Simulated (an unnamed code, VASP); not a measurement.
# Two plane-wave programs on Li2O

```xyz
3
Lattice="2.8276 -1.6329 0.0341 2.8276 1.6329 0.0341 -1.9198 0.0000 2.6574" Properties=species:S:1:pos:R:3 pbc="T T T"
Li    3.7614    0.0000    0.7153
Li   -0.0261    0.0000    2.0102
O     0.0000    0.0000    0.0000
```

Change from the starting cell: species swapped into the CrBr2 type (C2/m, No. 12).

Alike in both runs: functional PBE; k mesh 6 × 6 × 6; occupations gaussian, width 0.1 eV; no spin polarisation.

The unnamed code relaxed the structure, and its values are those at the end. VASP's run is a single point on that final structure, the one shown.

|  | VASP | unnamed code |
| --- | --- | --- |
| version | VASP 6.6.1 | unnamed code |
| potentials or method | VASP PAW PBE potentials, release 64 (Li_sv, O), cutoff 750 eV | scalar-relativistic, plane waves, PAW |
| valence electrons in the cell | 12 | 12 |

VASP gave:

| Property | Result |
| --- | --- |
| gap on the k mesh at the Fermi level (eV) | 4.96 |
| least direct gap on the mesh (eV) | 5.23 |
| pressure (GPa) | -0.3 |

Which values does the unnamed code return?

gap on the k mesh at the Fermi level (eV): 4.98; least direct gap on the mesh (eV): 5.23; pressure (GPa): 0.0.

With one functional, cell and mesh, what is left measures potentials, basis and numerics.

Run times:

- unnamed code: 5.4 s of wall time on 1 thread of an Arm Neoverse V2, started by `dft run input.yaml --threads 1 --pin off --max-ram 2560MiB --backend cpu --events-out ev --progress --plain --runs-dir out`.

Each time is that of a single run on a host shared with other jobs, which can slow it. The unnamed code's time covers its whole relaxation, of 5 steps. The unnamed code was a development build.
